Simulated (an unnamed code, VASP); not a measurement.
## Two plane-wave programs on PbF2

```xyz
3
Lattice="0.0000 2.9637 2.9637 2.9637 0.0000 2.9637 2.9637 2.9637 0.0000" Properties=species:S:1:pos:R:3 pbc="T T T"
Pb    0.0000    0.0000    0.0000
F     4.4455    4.4455    4.4455
F     1.4818    1.4818    1.4818
```

Alike in both runs: functional r2SCAN; k mesh 6 × 6 × 6; occupations fermi-dirac, width 0.05 eV; non-collinear spin, spin-orbit coupling.

```csv
,VASP,unnamed code
version,VASP 6.6.1,unnamed code
potentials or method,"VASP PAW PBE potentials, release 64 (Pb_d, F)",unnamed-code PAW
plane-wave cutoff (eV),660,500
valence electrons in the cell,28,28
task,single point,band structure
```

```csv
,VASP,unnamed code,unnamed code less VASP
pressure (GPa),-0.5,-0.4,+0.15
```

VASP's potentials were made for PBE, not for r2SCAN.

How long it took:

|  | VASP | unnamed code |
| --- | --- | --- |
| wall time | not given | 26 s |
| run on | 1 core | 2 threads |
| processor | Intel Xeon 6975P-C (Granite Rapids) | Intel Xeon Platinum 8375C (Ice Lake) |
| launch command | `mpirun -np 1 vasp_ncl > vasp.out` | `dft run input.yaml --threads 2 --pin off --max-ram 5632MiB --backend cpu --events-out ev --progress --plain --runs-dir out` |

Each time is that of a single run on a host shared with other jobs, which can slow it. A run may also have computed things that aren't shown. The unnamed code was a development build.
